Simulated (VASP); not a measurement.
Runs of VASP 6.6.1 on Co. The structure is that of space group P6_3/mmc (No. 194), or close to it. The cells are those of the table. 

```csv
spin,cell,gap on the mesh (eV),pressure (GPa),moment (μB)
off,"a = 2.429, b = 2.429, c = 3.918 Å, angles 90.0, 90.0, 120.0°, 2 atoms",none,-12.5,-
"collinear, ferromagnetic start","a = 2.413, b = 2.413, c = 3.892 Å, angles 90.0, 90.0, 120.0°, 2 atoms",none,4.4,2.95
"collinear, ferromagnetic start","a = 2.397, b = 2.397, c = 3.865 Å, angles 90.0, 90.0, 120.0°, 2 atoms",none,(a),2.92
"collinear, ferromagnetic start","a = 2.429, b = 2.429, c = 3.918 Å, angles 90.0, 90.0, 120.0°, 2 atoms",none,-1.3,(b)
```

Alike in all rows: task single point; level LDA; potentials or basis VASP PAW LDA potentials, release 64 (Co); k mesh 20 × 20 × 12; cutoff (eV) 520; smearing gaussian 0.05 eV.

Task: Estimate the missing entries.

Result: (a) 10.8; (b) 2.98.

Caveats: the cell stands under pressure (at least some runs); the cell stands under tension (at least some runs).

A gap of «none» marks levels without a gap at the run's occupations.

Timing: 4 timed runs behind this (LDA single point; inputs of 2 atoms) took 34 to 96 s of wall time each, on one MPI rank of Intel Xeon 6975P-C (Granite Rapids). Launch command: `mpirun -np 1 vasp_std > vasp.out`. The hosts were shared with other jobs, which can slow a run.
